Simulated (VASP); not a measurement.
# NaAt (Fm-3m) in VASP: further runs, part 2 of 2

VASP 6.6.1.

## Step 5: Single point, r2SCAN (35.41 Å³/atom)

This run uses another cell than the first one, of 35.41 Å³/atom.

File POSCAR:

```
NaAt
1.0
    0.0000000000      3.2837242259      3.2837242259
    3.2837242259      0.0000000000      3.2837242259
    3.2837242259      3.2837242259      0.0000000000
Na At
1 1
Direct
    0.5000000000      0.5000000000      0.5000000000
    0.0000000000      0.0000000000      0.0000000000
```

File INCAR.step1:

```
  PREC = Accurate
  ENCUT = 520
  ISMEAR = 0
  SIGMA = 0.05
  LREAL = F
  LASPH = T
  NELM = 80
  NBANDS = 14
  GGA = PE
  ALGO = Normal
  EDIFF = 1E-4
  LWAVE = T
  LCHARG = F
```

File INCAR.step2:

```
  PREC = Accurate
  ENCUT = 520
  EDIFF = 1E-7
  ISMEAR = 0
  SIGMA = 0.05
  LREAL = F
  LASPH = T
  NELM = 80
  ALGO = Normal
  ISIF = 2
  LWAVE = F
  LCHARG = F
  METAGGA = R2SCAN
  LMIXTAU = T
  NBANDS = 14
  ISTART = 1
```

File KPOINTS:

```
Automatic mesh
0
Gamma
  6 6 6
```

Potentials or basis: VASP PAW PBE potentials, release 64 (Na_pv, At).

Command:

```sh
> cat potpaw_PBE.64/Na_pv/POTCAR potpaw_PBE.64/At/POTCAR > POTCAR
> cp INCAR.step1 INCAR
> mpirun -np 1 vasp_std > vasp.out
> cp INCAR.step2 INCAR
> mpirun -np 1 vasp_std > vasp.out
```

OUTCAR:

```text
PREC = Accurate
   ENCUT = 520
   EDIFF = 1E-7
   ISMEAR = 0
   LREAL = F
   LASPH = T
   NELM = 80
   ISIF = 2
   METAGGA = R2SCAN
   ISTART = 1

 ion  position               nearest neighbor table
   1  0.500  0.500  0.500-   2 3.28   2 3.28   2 3.28   2 3.28   2 3.28   2 3.28
   2  0.000  0.000  0.000-   1 3.28   1 3.28   1 3.28   1 3.28   1 3.28   1 3.28

  LATTYP: Found a face centered cubic cell.
 ALAT       =     6.5674484518

  Lattice vectors:

 A1 = (   0.0000000000,   3.2837242259,   3.2837242259)
 A2 = (   3.2837242259,   0.0000000000,   3.2837242259)
 A3 = (   3.2837242259,   3.2837242259,   0.0000000000)

Analysis of symmetry for initial positions (statically):
=====================================================================
 Subroutine PRICEL returns:
 Original cell was already a primitive cell.

 Routine SETGRP: Setting up the symmetry group for a
 face centered cubic supercell.

 Subroutine GETGRP returns: Found 48 space group operations
 (whereof 48 operations were pure point group operations)
 out of a pool of 48 trial point group operations.

The static configuration has the point symmetry O_h .

Analysis of symmetry for dynamics (positions and initial velocities):
=====================================================================
 Subroutine PRICEL returns:
 Original cell was already a primitive cell.

 Routine SETGRP: Setting up the symmetry group for a
 face centered cubic supercell.

 Subroutine GETGRP returns: Found 48 space group operations
 (whereof 48 operations were pure point group operations)
 out of a pool of 48 trial point group operations.

The dynamic configuration has the point symmetry O_h .

 Subroutine INISYM returns: Found 48 space group operations
 (whereof 48 operations are pure point group operations),
 and found     1 'primitive' translations

----------------------------------------------------------------------------------------

                                     Primitive cell

  volume of cell :      70.8158

  direct lattice vectors                    reciprocal lattice vectors
     0.000000000  3.283724226  3.283724226    -0.152266136  0.152266136  0.152266136
     3.283724226  0.000000000  3.283724226     0.152266136 -0.152266136  0.152266136
     3.283724226  3.283724226  0.000000000     0.152266136  0.152266136 -0.152266136

  length of vectors
     4.643887335  4.643887335  4.643887335     0.263732684  0.263732684  0.263732684

  position of ions in fractional coordinates (direct lattice)
     0.500000000  0.500000000  0.500000000
     0.000000000  0.000000000  0.000000000

  ion indices of the primitive-cell ions
   primitive index   ion index
                 1           1
                 2           2

----------------------------------------------------------------------------------------

 KPOINTS: Automatic mesh

Automatic generation of k-mesh.
 Grid dimensions read from file:
 generate k-points for:    6    6    6

 Generating k-lattice:

  Cartesian coordinates                     Fractional coordinates (reciprocal lattice)
    -0.025377689  0.025377689  0.025377689     0.166666667  0.000000000  0.000000000
[... 33 lines left out ...]
   number of dos      NEDOS =    301   number of ions     NIONS =      2
   total plane-waves  NPLWV =  46656
   dimension x,y,z NGX =    36 NGY =   36 NGZ =   36
   dimension x,y,z NGXF=    72 NGYF=   72 NGZF=   72
   ions per type =               1   1
   NGX,Y,Z   is equivalent  to a cutoff of  12.89, 12.89, 12.89 a.u.
   NGXF,Y,Z  is equivalent  to a cutoff of  25.78, 25.78, 25.78 a.u.
 SYSTEM =  unknown system
   PREC   = accura    normal or accurate (medium, high low for compatibility)
   ISTART =      1    job   : 0-new  1-cont  2-samecut
   ICHARG =      0    charge: 1-file 2-atom 10-const
   ISPIN  =      1    spin polarized calculation?
   LNONCOLLINEAR =      F non collinear calculations
   LSORBIT =      F    spin-orbit coupling
   LASPH  =      T    aspherical Exc in radial PAW
   ENCUT  =  520.0 eV  38.22 Ry    6.18 a.u.   8.63  8.63  8.63*2*pi/ulx,y,z
   NELM   =     80;   NELMIN=  2; NELMDL=  0     # of ELM steps
   EDIFF  = 0.1E-06   stopping-criterion for ELM
   LREAL  =      F    real-space projection
   EDIFFG = 0.1E-05   stopping-criterion for IOM
   NSW    =      0    number of steps for IOM
   IBRION =     -1    ionic relax: 0-MD 1-quasi-New 2-CG
   NFREE  =      0    steps in history (QN), initial steepest desc. (CG)
   ISIF   =      2    stress and relaxation
   ISYM   =      2    0-nonsym 1-usesym 2-fastsym
   POTIM  = 0.5000    time-step for ionic-motion
   TEBEG  =    0.0;   TEEND  =   0.0 temperature during run
   PSTRESS=    0.0 pullay stress
   NELECT =      14.0000    total number of electrons
   NUPDOWN=      -1.0000    fix difference up-down
   EMIN   =  10.00;   EMAX   =-10.00  energy-range for DOS
   EFERMI =   0.00;   METHOD = LEGACY
   ISMEAR =     0;   SIGMA  =   0.05  broadening in eV -4-tet -1-fermi 0-gaus
   EFERMI_NEDOS =   21; number of points for ismear=-14 and -15
   IALGO  =     38    algorithm
   IMIX   =      4    mixing-type and parameters
     AMIX     =   0.40;   BMIX     =  1.00
     AMIX_MAG =   1.60;   BMIX_MAG =  1.00
  volume/ion in A,a.u.               =      35.41       238.94
  Fermi-wavevector in a.u.,A,eV,Ry     =   0.953691  1.802214 12.374849  0.909526
  Thomas-Fermi vector in A             =   2.082369
   LORBIT       =      0    0 simple, 1 ext, 2 COOP (PROOUT), +10 PAW based schemes
   METAGGA = R2SCAN    functional components
   LHFCALC =     F    Hartree Fock is set to
   AEXX    =    0.0000 exact exchange contribution
   IVDW    =     0    specifies the selected vdW correction
   LEPSILON=     F    determine dielectric tensor
   LRPA    =     F    only Hartree local field effects (RPA)
 non-spin polarized calculation
 Gauss-broadening in eV      SIGMA  =   0.05
  energy-cutoff  :      520.00
  volume of cell :       70.82
 maximum number of plane-waves:      1932
 NGX is ok and might be reduce to    36
   NGX = 17   NGY = 17   NGZ = 17

 number of electron      13.9999997 magnetization

 Free energy of the ion-electron system (eV)
  ---------------------------------------------------
  ext. energy  EPLUGINS =         0.00000000
  ---------------------------------------------------
  free energy    TOTEN  =       -65.90977415 eV

  energy without entropy =      -65.90977415  energy(sigma->0) =      -65.90977415

 E-fermi :   1.2902     XC(G=0):  -8.3060

 val. band max:        1.0021952408   @ k =   0.0000   0.0000   0.0000
 cond. band min:       4.2678326385   @ k =   0.0000   0.0000   0.0000
 fundamental gap:      3.2656373977
 Fermi energy:         1.2902493220

 k-point     1 :       0.0000    0.0000    0.0000
  band No.  band energies     occupation
      1     -22.7085      2.00000
      2     -22.7083      2.00000
      3     -22.7083      2.00000
      4     -12.6820      2.00000
      5       1.0022      2.00000
      6       1.0022      2.00000
      7       1.0022      2.00000
      8       4.2678      0.00000
      9       9.1110      0.00000
     10       9.1110      0.00000
     11       9.1110      0.00000
     12      11.0920      0.00000
     13      11.1605      0.00000
     14      11.1605      0.00000
[... 241 lines left out ...]
      1     -22.7111      2.00000
      2     -22.7102      2.00000
      3     -22.7098      2.00000
      4     -12.3805      2.00000
      5      -0.9172      2.00000
      6      -0.2849      2.00000
      7      -0.0241      2.00000
      8       6.5718      0.00000
      9       7.6430      0.00000
     10       9.7211      0.00000
     11      10.0330      0.00000
     12      12.9659      0.00000
     13      13.7625      0.00000
     14      13.7818      0.00000

------------------------ aborting loop because EDIFF is reached ----------------------------------------

  FORCE on cell =-STRESS in cart. coord.  units (eV):
  Direction    XX          YY          ZZ          XY          YZ          ZX
  --------------------------------------------------------------------------------------
  -------------------------------------------------------------------------------------
  Total        0.2889462      0.2889462      0.2889462     -0.0000000      0.0000000      0.0000000
  in kB        6.5372876      6.5372876      6.5372876     -0.0000000      0.0000000      0.0000000
  external PRESSURE =       6.5372876 kB  Pullay stress =       0.0000000 kB

 VOLUME and BASIS-vectors are now :
 -----------------------------------------------------------------------------
  energy-cutoff  :      520.00
  volume of cell :       70.82
      direct lattice vectors                 reciprocal lattice vectors
     0.000000000  3.283724226  3.283724226    -0.152266136  0.152266136  0.152266136
     3.283724226  0.000000000  3.283724226     0.152266136 -0.152266136  0.152266136
     3.283724226  3.283724226  0.000000000     0.152266136  0.152266136 -0.152266136

 POSITION                                       TOTAL-FORCE (eV/Angst)
 -----------------------------------------------------------------------------------
      3.28372      3.28372      3.28372        -0.000000      0.000000     -0.000000
      0.00000      0.00000      0.00000         0.000000     -0.000000      0.000000
 -----------------------------------------------------------------------------------
    total drift:                                0.000000      0.000000      0.000000

  FREE ENERGIE OF THE ION-ELECTRON SYSTEM (eV)
  ---------------------------------------------------
  free  energy   TOTEN  =       -65.9097741511 eV

  energy  without entropy=      -65.9097741511  energy(sigma->0) =      -65.90977415
```

OUTCAR.step1:

```text
PREC = Accurate
   ENCUT = 520
   ISMEAR = 0
   LREAL = F
   LASPH = T
[... 482 lines left out ...]
 -----------------------------------------------------------------------------------
      3.28372      3.28372      3.28372        -0.000000     -0.000000      0.000000
      0.00000      0.00000      0.00000         0.000000      0.000000     -0.000000
 -----------------------------------------------------------------------------------
    total drift:                                0.000000      0.000000      0.000000

  FREE ENERGIE OF THE ION-ELECTRON SYSTEM (eV)
  ---------------------------------------------------
  free  energy   TOTEN  =        -4.9825389905 eV

  energy  without entropy=       -4.9825389905  energy(sigma->0) =       -4.98253899
```

OSZICAR.step1:

```text
N       E                     dE             d eps       ncg     rms          rms(c)
DAV:   1     0.716408906857E+02    0.71641E+02   -0.67311E+03   448   0.919E+02
DAV:   2    -0.196648442192E+00   -0.71838E+02   -0.67251E+02   472   0.220E+02
DAV:   3    -0.491624494719E+01   -0.47196E+01   -0.46894E+01   598   0.531E+01
DAV:   4    -0.502637457984E+01   -0.11013E+00   -0.11009E+00   502   0.833E+00
DAV:   5    -0.503046593801E+01   -0.40914E-02   -0.40913E-02   622   0.163E+00    0.191E+00
DAV:   6    -0.498902925894E+01    0.41437E-01   -0.43613E-02   544   0.128E+00    0.126E+00
DAV:   7    -0.498160771755E+01    0.74215E-02   -0.51523E-02   562   0.121E+00    0.550E-01
DAV:   8    -0.498255182493E+01   -0.94411E-03   -0.32885E-03   514   0.467E-01    0.652E-02
DAV:   9    -0.498253899048E+01    0.12834E-04   -0.15194E-04   580   0.103E-01
   1 F= -.49825390E+01 E0= -.49825390E+01  d E =-.193073E-17
```

Wall time 44 s (1 thread of Intel Xeon 6975P-C (Granite Rapids), shared host); peak memory 0.22 GiB.

What came out:

```yaml
Free_energy: -65.9098 eV
Pressure: 0.7 GPa
Band_gap_on_the_k_mesh: 3.27 eV
```

Levels at points of the mesh, in eV from the valence-band top:
```tsv
k point	band 4	band 5	band 6	band 7	band 8	band 9	band 10	band 11
(0.00, 0.00, 0.00)	-13.68	0.00	0.00	0.00	3.27	8.11	8.11	8.11
(0.50, 0.00, 0.00)	-13.45	-2.45	-0.34	-0.34	4.90	7.64	7.64	9.31
(0.50, 0.50, 0.00)	-13.39	-2.18	-0.88	-0.88	4.59	5.57	10.62	11.68
```

Caveat: the PAW data sets were made with another functional, which shifts forces and pressure a little; spin-orbit coupling is left out, which moves the levels of the heavy elements.

## Step 6: Overview

```tsv
level	cell	gap on the mesh (eV)	pressure (GPa)
r2SCAN	a = 4.708 Å, angles 60.0°, 2 atoms	3.19	0.0
PBE	a = 4.889 Å, angles 60.0°, 2 atoms	2.34	-0.9
r2SCAN	a = 4.739 Å, angles 60.0°, 2 atoms	3.16	-0.3
r2SCAN	a = 4.644 Å, angles 60.0°, 2 atoms	3.27	0.7
```

Alike in all rows: task single point; potentials or basis VASP PAW PBE potentials, release 64 (Na_pv, At); no spin polarisation; k mesh 6 × 6 × 6; cutoff (eV) 520; smearing gaussian 0.05 eV.

Caveats: spin-orbit coupling is left out, which moves the levels of the heavy elements; the PAW data sets were made with another functional, which shifts forces and pressure a little (at least some runs).

Total energies depend on the potentials used, so only differences within one code and one set of settings carry meaning.
